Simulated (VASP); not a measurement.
Here is a VASP 6.6.1 calculation.

Contents of INCAR:

```
SYSTEM = Sn
PREC = Accurate
ENCUT = 400
EDIFF = 1E-8
ISMEAR = -1
SIGMA = 0.03
LREAL = .FALSE.
LASPH = .TRUE.
NELM = 120
ALGO = Normal
ISIF = 2
LWAVE = .FALSE.
LCHARG = .FALSE.
GGA = CA
LEFG = .TRUE.
NBANDS = 21
GGA_COMPAT = .FALSE.
```

Contents of KPOINTS:

```
Automatic mesh
0
G
  9 9 9
  0 0 0
```

The input POSCAR:

```
Sn
1.0
    0.0000000000      3.3429680000      3.2456000000
    3.3429680000      0.0000000000      3.2456000000
    3.3429680000      3.3429680000      0.0000000000
Sn
2
Direct
    0.5000000000      0.5000000000      0.5000000000
    0.7500000000      0.7500000000      0.7500000000
```

Potentials or basis: VASP PAW LDA potentials, release 64 (Sn_d).

Command:

```bash
$ cat potpaw_LDA.64/Sn_d/POTCAR > POTCAR
$ mpirun -np 1 vasp_std > vasp.out
```

Q: What does it give for the band gap on the k mesh?

A: Zero (bands 14 and 15 overlap by 0.23 eV).

Q: Predict the pressure.

A: -2.6 GPa.

Stress tensor (GPa, compression positive):
```
-2.84  0.00  0.00
 0.00 -2.84  0.00
 0.00  0.00 -2.03
```

Caveat: the cell differs from its parent crystal (equal xx and yy strain of +3 %); without QUAD_EFG the Cq values of the log hold for a quadrupole moment of 1 mb, not for the nuclei; spin-orbit coupling is left out, which moves the levels of the heavy elements.

Run time: the VASP run behind this (2 atoms in its input) took 86 s (wall time) on one MPI rank of Intel Xeon 8259CL. The host was shared with other jobs, which can slow a run.
